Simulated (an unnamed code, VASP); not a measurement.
**MoS2 in VASP and in the unnamed code**

File INCAR:

```
SYSTEM = MoS2
ALGO = Normal ; EDIFF = 1E-6
ENCUT = 520 ; GGA = PE
ISIF = 2 ; ISMEAR = 0
IVDW = 12 ; LASPH = .TRUE.
LCHARG = .FALSE. ; LREAL = .FALSE.
LWAVE = .FALSE. ; NBANDS = 20
NELM = 100 ; PREC = Accurate
SIGMA = 0.05
```

Contents of KPOINTS:

```
k-points
0
G
  12 12 12
  0 0 0
```

File POSCAR:

```
MoS2
1.0
    1.5291801475      0.8828725698      5.8166389361
   -1.5291801475      0.8828725698      5.8166389361
    0.0000000000     -1.7657451397      5.8166389361
Mo S
1 2
Direct
    0.0000172715      0.0000172715      0.0000172715
    0.7535591261      0.7535591261      0.7535591261
    0.5797236024      0.5797236024      0.5797236024
```

Input for the unnamed code:

```yaml
crystal:
  lattice:
    - [1.5291801475, 0.8828725698, 5.8166389361]
    - [-1.5291801475, 0.8828725698, 5.8166389361]
    - [0.0, -1.7657451397, 5.8166389361]
  atoms:
    - { symbol: Mo, position: [1.72715e-05, 1.72715e-05, 1.72715e-05] }
    - { symbol: S, position: [0.7535591261, 0.7535591261, 0.7535591261] }
    - { symbol: S, position: [0.5797236024, 0.5797236024, 0.5797236024] }
basis:
  ecutwfc: 420
kpoints:
  mp_grid: { grid: [12, 12, 12] }
hamiltonian:
  xc: pbe
  dispersion: d3bj
scf:
  occupations: { method: gaussian, width: 0.05 }
output:
  forces: true
  stress: true
  eigenvalues: true
```

Change from the starting cell: strain -0.030 along x and y, -0.030 along z, atoms carried along.

Alike in both runs: task single point; functional PBE; dispersion D3(BJ); k mesh 12 × 12 × 12; occupations gaussian, width 0.05 eV; no spin polarisation.

|  | VASP | unnamed code |
| --- | --- | --- |
| version | VASP 6.6.1 | unnamed code |
| potentials or method | VASP PAW PBE potentials, release 64 (Mo_sv, S) | scalar-relativistic, plane waves, PAW |
| plane-wave cutoff (eV) | 520 | 420 |
| valence electrons in the cell | 26 | 26 |

```csv
,VASP,unnamed code,unnamed code less VASP
gap on the k mesh at the Fermi level (eV),0.70,0.68,-0.020
least direct gap on the mesh (eV),2.00,2.00,-0.006
pressure (GPa),17.3,17.5,+0.21
"traceless stress, the component that is largest in VASP (GPa)",1.18,1.23,+0.057
rms of the force components (eV/Å),0.773,0.785,+0.0118
```

Atom by atom the forces differ by 0.012 eV/Å (rms over components).

Run times:

- unnamed code: 15 s of wall time on 2 threads of an Intel Xeon at 2.5 GHz (Skylake/Cascade Lake), started by `dft run input.yaml --threads 2 --pin off --max-ram 5120MiB --backend cpu --events-out ev --progress --plain --runs-dir out`.

Each run was timed once on a host shared with other jobs, which can slow it. A time includes anything else that the run computed. The unnamed code was a development build. These times show the scale of the cost.
